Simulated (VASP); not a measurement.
# Rb (Im-3m) in VASP: notebook

The runs below take Rb through single point, relaxation of cell and atoms, with LDA.

All numbers are computed with VASP 6.6.1; they aren't measurements. Logs are shortened: lines on timing, memory, paths and dates and some standing lists are left out, and cuts for length are marked.

## (1) The cell of the first run

The structure is cubic, space group Im-3m (No. 229). The conventional cell has a = 5.381 Å, b = 5.381 Å, c = 5.381 Å, α = 90.00°, β = 90.00°, γ = 90.00°.

## (2) Single point, LDA

INCAR

```
PREC = Accurate
ENCUT = 500
EDIFF = 1E-6
ISMEAR = -1
SIGMA = 0.15
LREAL = F
LASPH = T
NELM = 120
ALGO = Normal
ISIF = 2
LWAVE = F
LCHARG = T
LELF = T
LVHAR = T
NBANDS = 10
GGA_COMPAT = F
```

KPOINTS

```
regular mesh
0
Gamma
  12 12 12
```

POSCAR

```
Rb
1.0
   -2.6904505383      2.6904505383      2.6904505383
    2.6904505383     -2.6904505383      2.6904505383
    2.6904505383      2.6904505383     -2.6904505383
Rb
1
Direct
    0.0000000000      0.0000000000      0.0000000000
```

Potentials or basis: VASP PAW LDA potentials, release 64 (Rb_sv).

Command:

```sh
$ cat potpaw_LDA.64/Rb_sv/POTCAR > POTCAR
$ mpirun -np 1 vasp_std > vasp.out
```

OUTCAR:

```text
PREC = Accurate
   ENCUT = 500
   EDIFF = 1E-6
   ISMEAR = -1
   LREAL = F
   LASPH = T
   NELM = 120
   ISIF = 2

 ion  position               nearest neighbor table
   1  0.000  0.000  0.000-

  LATTYP: Found a body centered cubic cell.
 ALAT       =     5.3809010766

  Lattice vectors:

 A1 = (  -2.6904505383,   2.6904505383,   2.6904505383)
 A2 = (   2.6904505383,  -2.6904505383,   2.6904505383)
 A3 = (   2.6904505383,   2.6904505383,  -2.6904505383)

Analysis of symmetry for initial positions (statically):
=====================================================================
 Subroutine PRICEL returns:
 Original cell was already a primitive cell.

 Routine SETGRP: Setting up the symmetry group for a
 body centered cubic supercell.

 Subroutine GETGRP returns: Found 48 space group operations
 (whereof 48 operations were pure point group operations)
 out of a pool of 48 trial point group operations.

The static configuration has the point symmetry O_h .

Analysis of symmetry for dynamics (positions and initial velocities):
=====================================================================
 Subroutine PRICEL returns:
 Original cell was already a primitive cell.

 Routine SETGRP: Setting up the symmetry group for a
 body centered cubic supercell.

 Subroutine GETGRP returns: Found 48 space group operations
 (whereof 48 operations were pure point group operations)
 out of a pool of 48 trial point group operations.

The dynamic configuration has the point symmetry O_h .

 Subroutine INISYM returns: Found 48 space group operations
 (whereof 48 operations are pure point group operations),
 and found     1 'primitive' translations

----------------------------------------------------------------------------------------

                                     Primitive cell

  volume of cell :      77.8996

  direct lattice vectors                    reciprocal lattice vectors
    -2.690450538  2.690450538  2.690450538     0.000000000  0.185842480  0.185842480
     2.690450538 -2.690450538  2.690450538     0.185842480  0.000000000  0.185842480
     2.690450538  2.690450538 -2.690450538     0.185842480  0.185842480  0.000000000

  length of vectors
     4.659997028  4.659997028  4.659997028     0.262820955  0.262820955  0.262820955

  position of ions in fractional coordinates (direct lattice)
     0.000000000  0.000000000  0.000000000
[... 72 lines left out ...]
   LSORBIT =      F    spin-orbit coupling
   LASPH  =      T    aspherical Exc in radial PAW
   ENCUT  =  500.0 eV  36.75 Ry    6.06 a.u.   8.50  8.50  8.50*2*pi/ulx,y,z
   NELM   =    120;   NELMIN=  2; NELMDL= -5     # of ELM steps
   EDIFF  = 0.1E-05   stopping-criterion for ELM
   LREAL  =      F    real-space projection
[... 7 lines left out ...]
   TEBEG  =    0.0;   TEEND  =   0.0 temperature during run
   PSTRESS=    0.0 pullay stress
   NELECT =       9.0000    total number of electrons
   NUPDOWN=      -1.0000    fix difference up-down
   EMIN   =  10.00;   EMAX   =-10.00  energy-range for DOS
   EFERMI =   0.00;   METHOD = LEGACY
   ISMEAR =    -1;   SIGMA  =   0.15  broadening in eV -4-tet -1-fermi 0-gaus
   EFERMI_NEDOS =   21; number of points for ismear=-14 and -15
   IALGO  =     38    algorithm
   IMIX   =      4    mixing-type and parameters
     AMIX     =   0.40;   BMIX     =  1.00
     AMIX_MAG =   1.60;   BMIX_MAG =  1.00
  volume/ion in A,a.u.               =      77.90       525.69
  Fermi-wavevector in a.u.,A,eV,Ry     =   0.797341  1.506756  8.649936  0.635752
  Thomas-Fermi vector in A             =   1.904039
   LORBIT       =      0    0 simple, 1 ext, 2 COOP (PROOUT), +10 PAW based schemes
   GGA     = CA    functional components
   LHFCALC =     F    Hartree Fock is set to
   AEXX    =    0.0000 exact exchange contribution
   IVDW    =     0    specifies the selected vdW correction
   LEPSILON=     F    determine dielectric tensor
   LRPA    =     F    only Hartree local field effects (RPA)
 non-spin polarized calculation
  energy-cutoff  :      500.00
  volume of cell :       77.90
 maximum number of plane-waves:      2006
 NGX is ok and might be reduce to    36

 number of electron       9.0000000 magnetization

 Free energy of the ion-electron system (eV)
  ---------------------------------------------------
  ext. energy  EPLUGINS =         0.00000000
  ---------------------------------------------------
  free energy    TOTEN  =        -1.09252565 eV

  energy without entropy =       -1.02818542  energy(sigma->0) =       -1.06035554

 E-fermi :   0.1368     XC(G=0):  -6.0883

 val. band max:        0.1020966681   @ k =   0.3333   0.0833   0.0833
 cond. band min:       0.1428619098   @ k =  -0.3333   0.4167   0.1667
 fundamental gap:      0.0407652417
 Fermi energy:         0.1368204112

 k-point     1 :       0.0000    0.0000    0.0000
  band No.  band energies     occupation
      1     -28.5665      2.00000
      2     -12.6457      2.00000
      3     -12.6457      2.00000
      4     -12.6457      2.00000
      5      -2.0457      2.00000
      6       3.8674      0.00000
      7       3.8674      0.00000
      8       3.8674      0.00000
      9       4.9623      0.00000
     10       4.9623      0.00000
[... 287 lines left out ...]
 k-point    24 :       0.4167    0.0833    0.0833
  band No.  band energies     occupation
      1     -28.5572      2.00000
      2     -12.8018      2.00000
      3     -12.7073      2.00000
      4     -12.6570      2.00000
      5       0.5161      0.14778
      6       1.1552      0.00225
      7       2.4168      0.00000
      8       4.5158      0.00000
      9       5.6452      0.00000
     10       5.7412      0.00000

 [... further k-points ...]

------------------------ aborting loop because EDIFF is reached ----------------------------------------

  FORCE on cell =-STRESS in cart. coord.  units (eV):
  Direction    XX          YY          ZZ          XY          YZ          ZX
  --------------------------------------------------------------------------------------
  -------------------------------------------------------------------------------------
  Total       -0.0041929     -0.0041929     -0.0041929     -0.0000000      0.0000000     -0.0000000
  in kB       -0.0862358     -0.0862358     -0.0862358     -0.0000000      0.0000000     -0.0000000
  external PRESSURE =      -0.0862358 kB  Pullay stress =       0.0000000 kB

 VOLUME and BASIS-vectors are now :
 -----------------------------------------------------------------------------
  energy-cutoff  :      500.00
  volume of cell :       77.90
      direct lattice vectors                 reciprocal lattice vectors
    -2.690450538  2.690450538  2.690450538     0.000000000  0.185842480  0.185842480
     2.690450538 -2.690450538  2.690450538     0.185842480  0.000000000  0.185842480
     2.690450538  2.690450538 -2.690450538     0.185842480  0.185842480  0.000000000

 POSITION                                       TOTAL-FORCE (eV/Angst)
 -----------------------------------------------------------------------------------
      0.00000      0.00000      0.00000         0.000000      0.000000     -0.000000
 -----------------------------------------------------------------------------------
    total drift:                               -0.000000      0.000000      0.000000

  FREE ENERGIE OF THE ION-ELECTRON SYSTEM (eV)
  ---------------------------------------------------
  free  energy   TOTEN  =        -1.0925256550 eV

  energy  without entropy=       -1.0281854249  energy(sigma->0) =       -1.06035554
```

Run time: 26 s. Hardware: 1 thread of Intel Xeon (Emerald Rapids), shared host; peak memory 0.19 GiB.

What came out:

```
Free energy            : -1.0925 eV
Pressure               : 0.0 GPa
Band gap on the k mesh : zero (an odd number of electrons rules out a gap without spin polarisation)
```

## (3) Relaxation of cell and atoms, LDA

INCAR

```
  PREC = Accurate
  ENCUT = 500
  EDIFF = 1E-7
  ISMEAR = -1
  SIGMA = 0.15
  LREAL = False
  LASPH = True
  NELM = 120
  ALGO = Normal
  ISIF = 3
  LWAVE = False
  LCHARG = False
  GGA = CA
  IBRION = 2
  NSW = 80
  EDIFFG = -0.001
  GGA_COMPAT = False
  NELMIN = 4
```

KPOINTS

```
Automatic mesh
0
Gamma
  12 12 12
```

POSCAR is that of step 2.

Potentials or basis: VASP PAW LDA potentials, release 64 (Rb_sv).

Command:

```sh
$ cat potpaw_LDA.64/Rb_sv/POTCAR > POTCAR
$ mpirun -np 1 vasp_std > vasp.out
```

Wall time 59 s (1 thread of Intel Xeon (Emerald Rapids), shared host); peak memory 0.2 GiB.

The run converged. Its results:

```
Free energy                           : -1.0925 eV
Relaxed volume                        : 77.74 Å³/atom
Relaxed cell                          : a = 4.657 Å, b = 4.657 Å, c = 4.657 Å, α = 109.47°, β = 109.47°, γ = 109.47°
Space group after relaxing (to 0.1 Å) : Im-3m (No. 229)
Energy gained by relaxing             : 0.0 meV/atom
Ionic steps                           : 6
Pressure after relaxing               : 0.0 GPa
Band gap on the k mesh                : zero (an odd number of electrons rules out a gap without spin polarisation)
```

Final structure:
```xyz
1
Lattice="-2.6886 2.6886 2.6886 2.6886 -2.6886 2.6886 2.6886 2.6886 -2.6886" Properties=species:S:1:pos:R:3 pbc="T T T"
Rb    0.0000    0.0000    0.0000
```

Levels at points of the mesh, in eV from the Fermi level:
```
           k point  band 2  band 3  band 4  band 5  band 6  band 7
(0.00, 0.00, 0.00)  -12.78  -12.78  -12.78   -2.19    3.73    3.73
(0.50, 0.00, 0.00)  -12.95  -12.84  -12.78    0.17    0.99    2.56
(0.50, 0.50, 0.50)  -12.90  -12.90  -12.90    1.17    1.17    3.70
```

The gap in the log of VASP goes by the Fermi energy; the results here count the filled bands.